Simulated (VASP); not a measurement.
**P: relaxation of cell and atoms with PBE**

The system is P.

```xyz
1
Lattice="2.2197 0.0000 0.0000 -1.1098 1.9223 0.0000 0.0000 0.0000 2.0963" Properties=species:S:1:pos:R:3 pbc="T T T"
P     0.0000    0.0000    0.0000
```

This isn't the form of P at room conditions, which is orthorhombic.

| Item | Value |
| --- | --- |
| Program | VASP 6.6.1 |
| Task | relaxation of cell and atoms |
| Functional | PBE |
| Potentials or basis | VASP PAW PBE potentials, release 64 (P) |
| Cutoff | 600 eV |
| k mesh | 19 × 19 × 18 |
| Occupations | fermi-dirac, width 0.08 eV |
| Spin | no spin polarisation |
| Target pressure | 120 GPa |
| Dipole correction | no |
| Further INCAR settings | ALGO = Normal; EDIFF = 1e-06; IBRION = 2; EDIFFG = -0.005; NSW = 32; ISIF = 3 |

```
Relaxed volume                                             : 8.91 Å³/atom
Relaxed cell                                               : a = 2.217 Å, b = 2.217 Å, c = 2.094 Å, α = 90.00°, β = 90.00°, γ = 120.00°
Space group after relaxing (to 0.1 Å)                      : P6/mmm (No. 191)
Energy change on relaxing (the run minimises the enthalpy) : +23.5 meV/atom
Ionic steps                                                : 6
Pressure after relaxing                                    : 120.0 GPa
Band gap on the k mesh                                     : zero (an odd number of electrons rules out a gap without spin polarisation)
```

Step by step:
| step | energy change (eV) | largest force (eV/Å) | pressure (GPa) | volume (Å³) |
| --- | --- | --- | --- | --- |
| 1 | 0.0000 | 0.0000 | 118.17 | 8.94 |
| 2 | 0.1002 | 0.0000 | 126.09 | 8.81 |
| 3 | 0.0234 | 0.0000 | 120.01 | 8.91 |
| 4 | 0.0230 | 0.0000 | 119.96 | 8.91 |
| 5 | 0.0240 | 0.0000 | 119.97 | 8.91 |
| 6 | 0.0235 | 0.0000 | 119.96 | 8.91 |

Final structure:
```
P
1.0
     2.21672    0.00000    0.00000
    -1.10836    1.91973    0.00000
     0.00000    0.00000    2.09446
P
1
Direct
  0.00000 0.00000 0.00000
```

Levels at points of the mesh, in eV from the Fermi level:
| k point | band 1 | band 2 | band 3 | band 4 | band 5 | band 6 |
| --- | --- | --- | --- | --- | --- | --- |
| (0.00, 0.00, 0.00) | -22.70 | 5.85 | 7.57 | 11.35 | 11.35 | 12.75 |
| (0.00, 0.00, 0.50) | -15.69 | -13.76 | 16.48 | 16.48 | 16.67 | 16.67 |

It took 29 s on 1 thread of Oxide Virtual Turin-like Processor, on a shared host, peak memory 0.1 GiB.

Caveat: the cell is relaxed towards a set pressure, so the run minimises the enthalpy, not the energy; an odd number of electrons without spin polarisation forces a metal; a magnetic or distorted state may lie lower.
